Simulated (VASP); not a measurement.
# SiO (F-43m) in VASP: a series of runs

Runs on SiO. Level: PBE. Tasks: single point, relaxation of cell and atoms.

Program: VASP 6.6.1. These are calculated values, not measurements. Logs are shortened: lines on timing, memory, paths and dates and some standing lists are left out, and cuts for length are marked.

### Step 1. The cell of the first run

It takes space group F-43m (No. 216, cubic). Conventional cell: a = 4.856 Å, b = 4.856 Å, c = 4.856 Å, α = 90.00°, β = 90.00°, γ = 90.00°. Within 2.8 Å of Si (site symmetry -43m) lie 4 O at 2.10 Å. Within 2.8 Å of O (site symmetry -43m) lie 4 Si at 2.10 Å.

The cell was generated, and may not be a known phase.

### Step 2. Single point, PBE

Contents of INCAR:

```
PREC = Accurate ; ENCUT = 520
EDIFF = 1E-6 ; ISMEAR = 0
SIGMA = 0.1 ; LREAL = F
LASPH = T ; NELM = 60
ALGO = Normal ; ISIF = 2
LWAVE = F ; LCHARG = F
GGA = PE ; NBANDS = 12
```

Contents of KPOINTS:

```
regular mesh
0
Gamma
  6 6 6
```

Contents of POSCAR:

```
SiO
1.0
    0.0000000000      2.4279277497      2.4279277497
    2.4279277497      0.0000000000      2.4279277497
    2.4279277497      2.4279277497      0.0000000000
Si O
1 1
Direct
    0.7500000000      0.7500000000      0.7500000000
    0.0000000000      0.0000000000      0.0000000000
```

Potentials or basis: VASP PAW PBE potentials, release 64 (Si, O).

Command:

```
$ cat potpaw_PBE.64/Si/POTCAR potpaw_PBE.64/O/POTCAR > POTCAR
$ mpirun -np 1 vasp_std > vasp.out
```

OUTCAR:

```text
PREC = Accurate
   ENCUT = 520
   EDIFF = 1E-6
   ISMEAR = 0
   LREAL = F
   LASPH = T
   NELM = 60
   ISIF = 2
   GGA = PE

 ion  position               nearest neighbor table
   1  0.750  0.750  0.750-   2 2.10   2 2.10   2 2.10   2 2.10
   2  0.000  0.000  0.000-   1 2.10   1 2.10   1 2.10   1 2.10

  LATTYP: Found a face centered cubic cell.
 ALAT       =     4.8558554994

  Lattice vectors:

 A1 = (   0.0000000000,   2.4279277497,   2.4279277497)
 A2 = (   2.4279277497,   0.0000000000,   2.4279277497)
 A3 = (   2.4279277497,   2.4279277497,   0.0000000000)

Analysis of symmetry for initial positions (statically):
=====================================================================
 Subroutine PRICEL returns:
 Original cell was already a primitive cell.

 Routine SETGRP: Setting up the symmetry group for a
 face centered cubic supercell.

 Subroutine GETGRP returns: Found 24 space group operations
 (whereof 24 operations were pure point group operations)
 out of a pool of 48 trial point group operations.

The static configuration has the point symmetry T_d .

Analysis of symmetry for dynamics (positions and initial velocities):
=====================================================================
 Subroutine PRICEL returns:
 Original cell was already a primitive cell.

 Routine SETGRP: Setting up the symmetry group for a
 face centered cubic supercell.

 Subroutine GETGRP returns: Found 24 space group operations
 (whereof 24 operations were pure point group operations)
 out of a pool of 48 trial point group operations.

The dynamic configuration has the point symmetry T_d .

 Subroutine INISYM returns: Found 24 space group operations
 (whereof 24 operations are pure point group operations),
 and found     1 'primitive' translations

----------------------------------------------------------------------------------------

                                     Primitive cell

  volume of cell :      28.6245

  direct lattice vectors                    reciprocal lattice vectors
     0.000000000  2.427927750  2.427927750    -0.205936935  0.205936935  0.205936935
     2.427927750  0.000000000  2.427927750     0.205936935 -0.205936935  0.205936935
     2.427927750  2.427927750  0.000000000     0.205936935  0.205936935 -0.205936935

  length of vectors
     3.433608352  3.433608352  3.433608352     0.356693235  0.356693235  0.356693235

  position of ions in fractional coordinates (direct lattice)
     0.750000000  0.750000000  0.750000000
     0.000000000  0.000000000  0.000000000

  ion indices of the primitive-cell ions
   primitive index   ion index
                 1           1
                 2           2

----------------------------------------------------------------------------------------

 KPOINTS: regular mesh

Automatic generation of k-mesh.
 Grid dimensions read from file:
 generate k-points for:    6    6    6

 Generating k-lattice:

  Cartesian coordinates                     Fractional coordinates (reciprocal lattice)
    -0.034322823  0.034322823  0.034322823     0.166666667  0.000000000  0.000000000
     0.034322823 -0.034322823  0.034322823     0.000000000  0.166666667  0.000000000
     0.034322823  0.034322823 -0.034322823     0.000000000  0.000000000  0.166666667

  Length of vectors
     0.059448873  0.059448873  0.059448873

  Shift w.r.t. Gamma in fractional coordinates (k-lattice)
     0.000000000  0.000000000  0.000000000

 Subroutine IBZKPT returns following result:
 ===========================================

 Found     16 irreducible k-points:

 Following reciprocal coordinates:
            Coordinates               Weight
  0.000000  0.000000  0.000000      1.000000
  0.166667  0.000000  0.000000      8.000000
  0.333333  0.000000  0.000000      8.000000
  0.500000  0.000000  0.000000      4.000000
  0.166667  0.166667  0.000000      6.000000
  0.333333  0.166667  0.000000     24.000000
[... 8 lines left out ...]
 -0.333333  0.333333  0.166667     24.000000
 -0.333333  0.500000  0.166667     12.000000
   k-points           NKPTS =     16   k-points in BZ     NKDIM =     16   number of bands    NBANDS=     12
   number of dos      NEDOS =    301   number of ions     NIONS =      2
   total plane-waves  NPLWV =  21952
   dimension x,y,z NGX =    28 NGY =   28 NGZ =   28
   dimension x,y,z NGXF=    56 NGYF=   56 NGZF=   56
   ions per type =               1   1
   NGX,Y,Z   is equivalent  to a cutoff of  13.56, 13.56, 13.56 a.u.
   NGXF,Y,Z  is equivalent  to a cutoff of  27.11, 27.11, 27.11 a.u.
 SYSTEM =  unknown system
   PREC   = accura    normal or accurate (medium, high low for compatibility)
   ISTART =      0    job   : 0-new  1-cont  2-samecut
   ICHARG =      2    charge: 1-file 2-atom 10-const
   ISPIN  =      1    spin polarized calculation?
   LNONCOLLINEAR =      F non collinear calculations
   LSORBIT =      F    spin-orbit coupling
   LASPH  =      T    aspherical Exc in radial PAW
   ENCUT  =  520.0 eV  38.22 Ry    6.18 a.u.   6.38  6.38  6.38*2*pi/ulx,y,z
   NELM   =     60;   NELMIN=  2; NELMDL= -5     # of ELM steps
   EDIFF  = 0.1E-05   stopping-criterion for ELM
   LREAL  =      F    real-space projection
[... 7 lines left out ...]
   TEBEG  =    0.0;   TEEND  =   0.0 temperature during run
   PSTRESS=    0.0 pullay stress
   NELECT =      10.0000    total number of electrons
   NUPDOWN=      -1.0000    fix difference up-down
   EMIN   =  10.00;   EMAX   =-10.00  energy-range for DOS
   EFERMI =   0.00;   METHOD = LEGACY
   ISMEAR =     0;   SIGMA  =   0.10  broadening in eV -4-tet -1-fermi 0-gaus
   EFERMI_NEDOS =   21; number of points for ismear=-14 and -15
   IALGO  =     38    algorithm
   IMIX   =      4    mixing-type and parameters
     AMIX     =   0.40;   BMIX     =  1.00
     AMIX_MAG =   1.60;   BMIX_MAG =  1.00
  volume/ion in A,a.u.               =      14.31        96.58
  Fermi-wavevector in a.u.,A,eV,Ry     =   1.152999  2.178853 18.087688  1.329408
  Thomas-Fermi vector in A             =   2.289646
   LORBIT       =      0    0 simple, 1 ext, 2 COOP (PROOUT), +10 PAW based schemes
   GGA     = PE    functional components
   LHFCALC =     F    Hartree Fock is set to
   AEXX    =    0.0000 exact exchange contribution
   IVDW    =     0    specifies the selected vdW correction
   LEPSILON=     F    determine dielectric tensor
   LRPA    =     F    only Hartree local field effects (RPA)
 non-spin polarized calculation
 Gauss-broadening in eV      SIGMA  =   0.10
  energy-cutoff  :      520.00
  volume of cell :       28.62
 maximum number of plane-waves:       785
 NGX is ok and might be reduce to    28

 number of electron      10.0000001 magnetization

 Free energy of the ion-electron system (eV)
  ---------------------------------------------------
  ext. energy  EPLUGINS =         0.00000000
  ---------------------------------------------------
  free energy    TOTEN  =       -11.00155075 eV

  energy without entropy =      -10.99855448  energy(sigma->0) =      -11.00005261

 E-fermi :   6.3311     XC(G=0):  -9.9696

 val. band max:        6.2700879539   @ k =  -0.3333   0.5000   0.1667
 cond. band min:       6.6377310430   @ k =   0.5000   0.3333   0.0000
 fundamental gap:      0.3676430891
 Fermi energy:         6.3311158036

 k-point     1 :       0.0000    0.0000    0.0000
  band No.  band energies     occupation
      1     -14.5998      2.00000
      2       0.2977      2.00000
      3       1.0032      2.00000
      4       1.0032      2.00000
      5       1.0032      2.00000
      6      10.0515      0.00000
      7      10.0515      0.00000
      8      10.0515      0.00000
      9      16.8133      0.00000
     10      17.9007      0.00000
     11      17.9007      0.00000
     12      18.6271      0.00000

 k-point     2 :       0.1667    0.0000    0.0000
  band No.  band energies     occupation
      1     -14.4488      2.00000
      2      -1.3187      2.00000
      3       0.8904      2.00000
      4       0.8904      2.00000
      5       2.5508      2.00000
      6       9.2037      0.00000
      7      10.2273      0.00000
      8      10.2273      0.00000
      9      16.5752      0.00000
     10      16.5752      0.00000
     11      17.1446      0.00000
     12      18.8168      0.00000

 k-point     3 :       0.3333    0.0000    0.0000
  band No.  band energies     occupation
      1     -14.1207      2.00000
      2      -2.8208      2.00000
      3       0.6843      2.00000
      4       0.6843      2.00000
      5       3.6939      2.00000
      6       8.4119      0.00000
      7      10.3152      0.00000
      8      10.3152      0.00000
      9      16.1747      0.00000
     10      16.6474      0.00000
     11      16.6474      0.00000
     12      20.3845      0.00000
[... 166 lines left out ...]
 k-point    15 :      -0.3333    0.3333    0.1667
  band No.  band energies     occupation
      1     -13.7856      2.00000
      2      -2.9317      2.00000
      3      -0.9555      2.00000
      4      -0.0724      2.00000
      5       6.1628      1.98273
      6       7.3585      0.00000
      7       9.1514      0.00000
      8      11.1494      0.00000
      9      14.0218      0.00000
     10      17.6051      0.00000
     11      18.8149      0.00000
     12      21.9353      0.00000

 k-point    16 :      -0.3333    0.5000    0.1667
  band No.  band energies     occupation
      1     -13.7331      2.00000
      2      -2.9243      2.00000
      3      -0.7255      2.00000
      4      -0.5451      2.00000
      5       6.2701      1.61190
      6       6.6659      0.00000
      7       9.9001      0.00000
      8      11.2720      0.00000
      9      13.1026      0.00000
     10      18.4222      0.00000
     11      18.9880      0.00000
     12      21.7679      0.00000

------------------------ aborting loop because EDIFF is reached ----------------------------------------

  FORCE on cell =-STRESS in cart. coord.  units (eV):
  Direction    XX          YY          ZZ          XY          YZ          ZX
  --------------------------------------------------------------------------------------
  -------------------------------------------------------------------------------------
  Total        0.0156881      0.0156881      0.0156881      0.0000000      0.0000000      0.0000000
  in kB        0.8780990      0.8780990      0.8780990      0.0000000      0.0000000      0.0000000
  external PRESSURE =       0.8780990 kB  Pullay stress =       0.0000000 kB

 VOLUME and BASIS-vectors are now :
 -----------------------------------------------------------------------------
  energy-cutoff  :      520.00
  volume of cell :       28.62
      direct lattice vectors                 reciprocal lattice vectors
     0.000000000  2.427927750  2.427927750    -0.205936935  0.205936935  0.205936935
     2.427927750  0.000000000  2.427927750     0.205936935 -0.205936935  0.205936935
     2.427927750  2.427927750  0.000000000     0.205936935  0.205936935 -0.205936935

 POSITION                                       TOTAL-FORCE (eV/Angst)
 -----------------------------------------------------------------------------------
      3.64189      3.64189      3.64189         0.000000     -0.000000      0.000000
      0.00000      0.00000      0.00000        -0.000000      0.000000     -0.000000
 -----------------------------------------------------------------------------------
    total drift:                                0.000000      0.000000      0.000000

  FREE ENERGIE OF THE ION-ELECTRON SYSTEM (eV)
  ---------------------------------------------------
  free  energy   TOTEN  =       -11.0015507472 eV

  energy  without entropy=      -10.9985544806  energy(sigma->0) =      -11.00005261
```

It took 4.5 s on 1 thread of AMD EPYC 9R45 (Zen 5), shared host; peak memory 0.12 GiB.

What came out:

```yaml
Free_energy: -11.0016 eV
Pressure: 0.1 GPa
Band_gap_on_the_k_mesh: zero (bands 5 and 6 overlap by 0.01 eV)
```

Levels at points of the mesh, in eV from the Fermi level:
| k point | band 3 | band 4 | band 5 | band 6 | band 7 | band 8 |
| --- | --- | --- | --- | --- | --- | --- |
| (0.00, 0.00, 0.00) | -5.33 | -5.33 | -5.33 | 3.72 | 3.72 | 3.72 |
| (0.50, 0.00, 0.00) | -5.74 | -5.74 | -2.38 | 2.00 | 3.91 | 3.91 |
| (0.50, 0.50, 0.00) | -6.57 | -6.57 | -1.42 | -0.07 | 5.45 | 5.45 |

Caveat: the k points lie up to 0.37 Å⁻¹ apart.

### Step 3. Relaxation of cell and atoms, PBE

This run uses another cell than the first one, of 11.60 Å³/atom.

Contents of INCAR:

```
PREC = Accurate
ENCUT = 600
EDIFF = 1E-6
ISMEAR = 0
SIGMA = 0.1
LREAL = F
LASPH = T
NELM = 80
ALGO = Normal
ISIF = 3
LWAVE = F
LCHARG = F
GGA = PE
IBRION = 2
NSW = 90
EDIFFG = -0.04
```

Contents of KPOINTS:

```
Automatic mesh
0
Gamma
  6 6 6
```

Contents of POSCAR:

```
SiO
1.0
    0.0000000000      2.2637823600      2.2637823600
    2.2637823600      0.0000000000      2.2637823600
    2.2637823600      2.2637823600      0.0000000000
Si O
1 1
Direct
    0.7500000000      0.7500000000      0.7500000000
    0.0000000000      0.0000000000      0.0000000000
```

Potentials or basis: VASP PAW PBE potentials, release 64 (Si, O).

Command:

```
$ cat potpaw_PBE.64/Si/POTCAR potpaw_PBE.64/O/POTCAR > POTCAR
$ mpirun -np 1 vasp_std > vasp.out
```

OUTCAR:

```text
PREC = Accurate
   ENCUT = 600
   EDIFF = 1E-6
   ISMEAR = 0
   LREAL = F
   LASPH = T
   NELM = 80
   ISIF = 3
   GGA = PE
   IBRION = 2
   NSW = 90
   EDIFFG = -0.04

 ion  position               nearest neighbor table
   1  0.750  0.750  0.750-   2 1.96   2 1.96   2 1.96   2 1.96
   2  0.000  0.000  0.000-   1 1.96   1 1.96   1 1.96   1 1.96

  LATTYP: Found a face centered cubic cell.
 ALAT       =     4.5275647200

  Lattice vectors:

 A1 = (   0.0000000000,   2.2637823600,   2.2637823600)
 A2 = (   2.2637823600,   0.0000000000,   2.2637823600)
 A3 = (   2.2637823600,   2.2637823600,   0.0000000000)

Analysis of symmetry for initial positions (statically):
=====================================================================
 Subroutine PRICEL returns:
 Original cell was already a primitive cell.

 Routine SETGRP: Setting up the symmetry group for a
 face centered cubic supercell.

 Subroutine GETGRP returns: Found 24 space group operations
 (whereof 24 operations were pure point group operations)
 out of a pool of 48 trial point group operations.

The static configuration has the point symmetry T_d .

Analysis of symmetry for dynamics (positions and initial velocities):
=====================================================================
 Subroutine PRICEL returns:
 Original cell was already a primitive cell.

 Routine SETGRP: Setting up the symmetry group for a
[... 155 lines left out ...]
  Total        2.0998372      2.0998372      2.0998372      0.0000000      0.0000000      0.0000000
  in kB      144.9980587    144.9980587    144.9980587      0.0000000      0.0000000      0.0000000
  external PRESSURE =     144.9980587 kB  Pullay stress =       0.0000000 kB
[... 59 lines left out ...]
--------------------------------------- Ionic step        3  -------------------------------------------

 number of electron       9.9999998 magnetization

 E-fermi :   6.6148     XC(G=0): -10.0843

 val. band max:        6.5963647119   @ k =   0.5000   0.5000   0.0000
 cond. band min:       6.9543469440   @ k =   0.5000   0.3333   0.0000
 fundamental gap:      0.3579822321
 Fermi energy:         6.6148284226

 k-point     1 :       0.0000    0.0000    0.0000
  band No.  band energies     occupation
      1     -14.5600      2.00000
      2       0.5924      2.00000
      3       1.1127      2.00000
      4       1.1127      2.00000
      5       1.1127      2.00000
      6      10.3910      0.00000
      7      10.3910      0.00000
      8      10.3910      0.00000
      9      17.2992      0.00000
[... 213 lines left out ...]
--------------------------------------- Ionic step        4  -------------------------------------------

 number of electron      10.0000000 magnetization

 Free energy of the ion-electron system (eV)
  ---------------------------------------------------
  ext. energy  EPLUGINS =         0.00000000
  ---------------------------------------------------
  free energy    TOTEN  =       -10.99726268 eV

  energy without entropy =      -10.99408774  energy(sigma->0) =      -10.99567521

 E-fermi :   6.3931     XC(G=0):  -9.9974

 val. band max:        6.3402003415   @ k =   0.5000   0.5000   0.0000
 cond. band min:       6.7132769611   @ k =   0.5000   0.3333   0.0000
 fundamental gap:      0.3730766196
 Fermi energy:         6.3930906933

 k-point     1 :       0.0000    0.0000    0.0000
  band No.  band energies     occupation
      1     -14.5902      2.00000
      2       0.3685      2.00000
      3       1.0294      2.00000
      4       1.0294      2.00000
      5       1.0294      2.00000
      6      10.1332      0.00000
      7      10.1332      0.00000
      8      10.1332      0.00000
      9      16.9300      0.00000
[... 207 lines left out ...]
  FREE ENERGIE OF THE ION-ELECTRON SYSTEM (eV)
  ---------------------------------------------------
  free  energy   TOTEN  =       -10.9972626806 eV

  energy  without entropy=      -10.9940877394  energy(sigma->0) =      -10.99567521

 reached required accuracy - stopping structural energy minimisation
```

OSZICAR:

```text
N       E                     dE             d eps       ncg     rms          rms(c)
DAV:   1     0.199603256589E+02    0.19960E+02   -0.52052E+03   288   0.110E+03
DAV:   2    -0.109843084591E+02   -0.30945E+02   -0.29654E+02   392   0.153E+02
DAV:   3    -0.117305335134E+02   -0.74623E+00   -0.73993E+00   323   0.239E+01
[... 32 lines left out ...]
DAV:   3    -0.109976310784E+02    0.60648E-02   -0.45097E-02   290   0.149E+00    0.121E-01
DAV:   4    -0.109972849309E+02    0.34615E-03   -0.14676E-03   290   0.290E-01    0.484E-02
DAV:   5    -0.109972659314E+02    0.18999E-04   -0.75041E-05   331   0.636E-02    0.257E-02
DAV:   6    -0.109972631126E+02    0.28188E-05   -0.76651E-06   289   0.226E-02    0.424E-03
DAV:   7    -0.109972626806E+02    0.43202E-06   -0.22965E-07   147   0.416E-03
   4 F= -.10997263E+02 E0= -.10995675E+02  d E =-.261416E+00
```

CONTCAR:

```text
SiO
   1.00000000000000
    -0.0000000000000000    2.4232428767176208    2.4232428767176208
     2.4232428767176208    0.0000000000000000    2.4232428767176208
     2.4232428767176208    2.4232428767176208   -0.0000000000000000
  Si              O
     1     1
Direct
     0.7500000000000000    0.7500000000000000    0.7500000000000000
     1.0000000000000000    0.0000000000000000    1.0000000000000000

  0.00000000E+00  0.00000000E+00  0.00000000E+00
  0.00000000E+00  0.00000000E+00  0.00000000E+00
```

Wall time 9.6 s (1 thread of AMD EPYC 9R45 (Zen 5), shared host); peak memory 0.12 GiB.

Results:

| Property | Result |
| --- | --- |
| Free energy | -10.9973 eV |
| Relaxed volume | 14.23 Å³/atom |
| Relaxed cell | a = 3.427 Å, b = 3.427 Å, c = 3.427 Å, α = 60.00°, β = 60.00°, γ = 60.00° |
| Space group after relaxing (to 0.1 Å) | F-43m (No. 216) |
| Energy gained by relaxing | 130.7 meV/atom |
| Ionic steps | 4 |
| Pressure after relaxing | 0.4 GPa |
| Band gap on the k mesh | 0.02 eV (least direct gap 0.43 eV) |

The path:
| step | energy change (eV) | largest force (eV/Å) | pressure (GPa) | volume (Å³) |
| --- | --- | --- | --- | --- |
| 1 | 0.0000 | 0.0000 | 14.50 | 23.20 |
| 2 | -0.2408 | 0.0000 | 4.27 | 26.91 |
| 3 | -0.2587 | 0.0000 | 1.34 | 27.95 |
| 4 | -0.2614 | 0.0000 | 0.40 | 28.46 |

Final structure:
```
Si O
1.0
     0.00000    2.42324    2.42324
     2.42324    0.00000    2.42324
     2.42324    2.42324    0.00000
Si O
1 1
Direct
  0.75000 0.75000 0.75000
  0.00000 0.00000 0.00000
```

Caveat: the volume moved by over 15 % at a fixed basis, so the end points are rough; the smearing spreads over this small gap. A k mesh can miss the band edges.

The gap in the log of VASP goes by the Fermi energy; the results here count the filled bands.